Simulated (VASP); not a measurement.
# PtSO in VASP: settings compared, part 2 of 2

VASP 6.6.1. The steps go on from the part before.

## Step 4: Single point, HSE06

POSCAR reads:

```
PtSO
1.0
    3.3421720658      0.0000000000      0.0000000000
   -1.6710860329      2.8944059129      0.0000000000
    0.0000000000      0.0000000000     29.5033824832
Pt O S
1 1 1
Direct
    0.3333333333      0.6666666667      0.3045019413
    0.6666666667      0.3333333333      0.3447774683
    0.6666666667      0.3333333333      0.2658698964
```

INCAR.step1 reads:

```
ALGO = Normal
DIPOL = 0.5 0.5 0.305
EDIFF = 1E-5
ENCUT = 520
GGA = PE
IDIPOL = 3
ISIF = 2
ISMEAR = -1
LASPH = True
LCHARG = False
LDIPOL = True
LREAL = False
LWAVE = True
NBANDS = 18
NELM = 60
PREC = Accurate
SIGMA = 0.02
```

INCAR.step2 reads:

```
ALGO = Normal
DIPOL = 0.5 0.5 0.305
EDIFF = 1E-6
ENCUT = 520
GGA = PE
HFSCREEN = 0.2079
IDIPOL = 3
ISIF = 2
ISMEAR = -1
ISTART = 1
LASPH = True
LCHARG = False
LDIPOL = True
LHFCALC = True
LREAL = False
LWAVE = False
NBANDS = 18
NELM = 60
PREC = Accurate
PRECFOCK = Normal
SIGMA = 0.02
```

KPOINTS reads:

```
k-points
0
Gamma
  6 6 1
```

Potentials or basis: VASP PAW PBE potentials, release 64 (Pt, O, S).

Command:

```console
$ cat potpaw_PBE.64/Pt/POTCAR potpaw_PBE.64/O/POTCAR potpaw_PBE.64/S/POTCAR > POTCAR
$ cp INCAR.step1 INCAR
$ mpirun -np 1 vasp_std > vasp.out
$ cp INCAR.step2 INCAR
$ mpirun -np 1 vasp_std > vasp.out
```

OUTCAR:

```text
EDIFF = 1E-6
   ENCUT = 520
   GGA = PE
   HFSCREEN = 0.2079
   ISIF = 2
   ISMEAR = -1
   ISTART = 1
   LASPH = True
   LHFCALC = True
   LREAL = False
   NELM = 60
   PREC = Accurate
   PRECFOCK = Normal

 ion  position               nearest neighbor table
   1  0.333  0.667  0.305-   3 2.24   3 2.24   3 2.24   2 2.27   2 2.27   2 2.27
   2  0.667  0.333  0.345-   1 2.27   1 2.27   1 2.27   3 2.33
   3  0.667  0.333  0.266-   1 2.24   1 2.24   1 2.24   2 2.33

  LATTYP: Found a hexagonal cell.
 ALAT       =     3.3421720658
 C/A-ratio  =     8.8276072872

  Lattice vectors:

 A1 = (   3.3421720658,   0.0000000000,   0.0000000000)
 A2 = (  -1.6710860329,   2.8944059129,   0.0000000000)
 A3 = (   0.0000000000,   0.0000000000,  29.5033824832)

Analysis of symmetry for initial positions (statically):
=====================================================================
 Subroutine PRICEL returns:
 Original cell was already a primitive cell.

 Routine SETGRP: Setting up the symmetry group for a
 hexagonal supercell.

 Subroutine GETGRP returns: Found  6 space group operations
 (whereof  6 operations were pure point group operations)
 out of a pool of 24 trial point group operations.

The static configuration has the point symmetry C_3v.

Analysis of symmetry for dynamics (positions and initial velocities):
=====================================================================
 Subroutine PRICEL returns:
 Original cell was already a primitive cell.

 Routine SETGRP: Setting up the symmetry group for a
 hexagonal supercell.

 Subroutine GETGRP returns: Found  6 space group operations
 (whereof  6 operations were pure point group operations)
 out of a pool of 24 trial point group operations.

The dynamic configuration has the point symmetry C_3v.

[... 109 lines left out ...]
   PRECFOCK=normal    Normal, Fast or Accurate (Low or Medium for compatibility)
   ENCUT4O =  -1.0   cutoff for four orbital integrals eV
   NKREDX  =     1    reduce k-point grid by
   NKREDY  =     1    reduce k-point grid by
   NKREDZ  =     1    reduce k-point grid by
   AEXX    =    0.2500 exact exchange contribution
   HFSCREEN=    0.2079 screening length (either q_TF or 0.3 A-1)
   HFSCREENC=   0.2079 screening length for correlation (either q_TF or 0.3 A-1)
   ENCUTFOCK=  -1.0 apply spherical cutoff to Coloumb kernel
   IVDW    =     0    specifies the selected vdW correction
   LEPSILON=     F    determine dielectric tensor
   LRPA    =     F    only Hartree local field effects (RPA)
 non-spin polarized calculation
  energy-cutoff  :      520.00
  volume of cell :      285.40
 maximum number of plane-waves:      7708
 NGX is ok and might be reduce to    28
  NGX = 20; NGY = 20; NGZ =168

 number of electron      21.9999999 magnetization

 dipolmoment           0.000000      0.000000      0.165993 electrons x Angstroem

 Free energy of the ion-electron system (eV)
  ---------------------------------------------------
  ext. energy  EPLUGINS =         0.00000000
  ---------------------------------------------------
  free energy    TOTEN  =       -17.67593519 eV

  energy without entropy =      -17.67593519  energy(sigma->0) =      -17.67593519

 E-fermi :  -4.4613     XC(G=0):  -1.8523

 val. band max:       -4.9864113633   @ k =   0.0000   0.0000   0.0000
 cond. band min:      -3.5166600560   @ k =   0.1667   0.1667   0.0000
 fundamental gap:      1.4697513073
 Fermi energy:        -4.4613059028

 k-point     1 :       0.0000    0.0000    0.0000
  band No.  band energies     occupation
      1     -24.5696      2.00000
      2     -21.1346      2.00000
      3     -12.5356      2.00000
      4     -12.0190      2.00000
      5     -12.0190      2.00000
      6      -9.9082      2.00000
[... 124 lines left out ...]
      5     -10.6716      2.00000
      6      -9.8490      2.00000
[... 10 lines left out ...]
     17       5.4898      0.00000
     18       5.8335      0.00000

------------------------ aborting loop because EDIFF is reached ----------------------------------------

 vacuum level on the upper side and lower side of the slab       (xc-potential included)         1.530        -1.667

  FORCE on cell =-STRESS in cart. coord.  units (eV):
  Direction    XX          YY          ZZ          XY          YZ          ZX
  --------------------------------------------------------------------------------------
  -------------------------------------------------------------------------------------
  Total        0.0221684      0.0221684     -0.0798873      0.0000000      0.0000000     -0.0000000
  in kB        0.1244469      0.1244469     -0.4484645      0.0000000      0.0000000     -0.0000000
  external PRESSURE =      -0.0665235 kB  Pullay stress =       0.0000000 kB

 VOLUME and BASIS-vectors are now :
 -----------------------------------------------------------------------------
  energy-cutoff  :      520.00
  volume of cell :      285.40
      direct lattice vectors                 reciprocal lattice vectors
     3.342172066  0.000000000  0.000000000     0.299206618  0.172747021  0.000000000
    -1.671086033  2.894405913  0.000000000     0.000000000  0.345494043  0.000000000
     0.000000000  0.000000000 29.503382483     0.000000000  0.000000000  0.033894419

 POSITION                                       TOTAL-FORCE (eV/Angst)
 -----------------------------------------------------------------------------------
     -0.00000      1.92960      8.98384         0.000000      0.000000     -0.068206
      1.67109      0.96480     10.17210        -0.000000     -0.000000      0.016525
      1.67109      0.96480      7.84406         0.000000      0.000000      0.051681
 -----------------------------------------------------------------------------------
    total drift:                                0.000000      0.000000     -0.000036

  FREE ENERGIE OF THE ION-ELECTRON SYSTEM (eV)
  ---------------------------------------------------
  free  energy   TOTEN  =       -17.6759351948 eV

  energy  without entropy=      -17.6759351948  energy(sigma->0) =      -17.67593519

 vacuum level on the upper side and lower side of the slab         3.501         0.242
```

It took 36 min on 1 thread of Intel Xeon Platinum 8259CL at 2.50GHz (Skylake/Cascade Lake), shared host; peak memory 0.61 GiB.

What came out:

* Free energy: -17.6759 eV
* Largest force: 0.068 eV/Å
* Band gap on the k mesh: 1.47 eV (least direct gap 1.68 eV)

Forces in eV/Å, atoms in the order of the input:
```
Pt   0.000  0.000 -0.068
O    0.000  0.000  0.017
S    0.000  0.000  0.052
```

Caveat: the PAW data sets were made with another functional, which shifts forces and pressure a little; spin-orbit coupling is left out, which moves the levels of the heavy elements.

## Step 5: Summary

```tsv
level	cell	smearing	screening parameter	gap on the mesh (eV)	largest force (eV/Å)
HSE06	a = 3.342, b = 3.342, c = 29.503 Å, angles 90.0, 90.0, 120.0°, 3 atoms, atomic positions A	gaussian 0.01 eV	0.2079 1/Å	1.38	0.41
r2SCAN0	a = 3.342, b = 3.342, c = 29.503 Å, angles 90.0, 90.0, 120.0°, 3 atoms, atomic positions A	gaussian 0.01 eV	-	2.24	0.53
HSE06	a = 3.342, b = 3.342, c = 29.503 Å, angles 90.0, 90.0, 120.0°, 3 atoms, atomic positions B	fermi-dirac 0.02 eV	0.2079 1/Å	1.47	0.07
```

Alike in all rows: task single point; potentials or basis VASP PAW PBE potentials, release 64 (Pt, O, S); no spin polarisation; k mesh 6 × 6 × 1; cutoff (eV) 520.

Caveats: the PAW data sets were made with another functional, which shifts forces and pressure a little; spin-orbit coupling is left out, which moves the levels of the heavy elements.

Absolute energies hang on the potentials; compare differences alone.
